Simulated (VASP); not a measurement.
The system is BaTe.

```xyz
2
Lattice="0.0000 3.9142 3.9142 3.9142 0.0000 3.9142 3.9142 3.9142 0.0000" Properties=species:S:1:pos:R:3 pbc="T T T"
Ba    0.0000    0.0000    0.0000
Te    1.9571    1.9571    1.9571
```

Base run:

| Quantity | Value |
| --- | --- |
| Program | VASP 6.6.1 |
| Functional | LDA |
| Potentials or basis | VASP PAW LDA potentials, release 64 (Ba_sv, Te) |
| Cutoff | 520 eV |
| k mesh | 4 × 4 × 4 |
| Occupations | gaussian, width 0.01 eV |
| Spin | no spin polarisation |

Its results: band gap on the k mesh 2.31 eV (least direct gap 2.74 eV); pressure -1.3 GPa.

**Question.** The run is repeated on the same cell with these changes: functional from LDA to r2SCAN; potentials or basis from VASP PAW LDA potentials, release 64 (Ba_sv, Te) to VASP PAW PBE potentials, release 64 (Ba_sv, Te). What comes out?

**Answer.** Band gap on the k mesh 2.95 eV (least direct gap 3.19 eV); pressure 0.2 GPa.

Caveats: the structure was generated, so it needn't be the stable form of BaTe; spin-orbit coupling is left out, which moves the levels of the heavy elements; the PAW data sets were made with another functional, which shifts forces and pressure a little (at least some runs).

A k mesh can miss the band edges.

Wall times with 2 atoms in the input: LDA single point, 14 s; r2SCAN single point, 78 s. They ran on one MPI rank of Intel Xeon Platinum 8488C (Sapphire Rapids). Launch command: `mpirun -np 1 vasp_std > vasp.out`. The times give a sense of scale, and aren't a controlled comparison. The hosts were shared with other jobs.
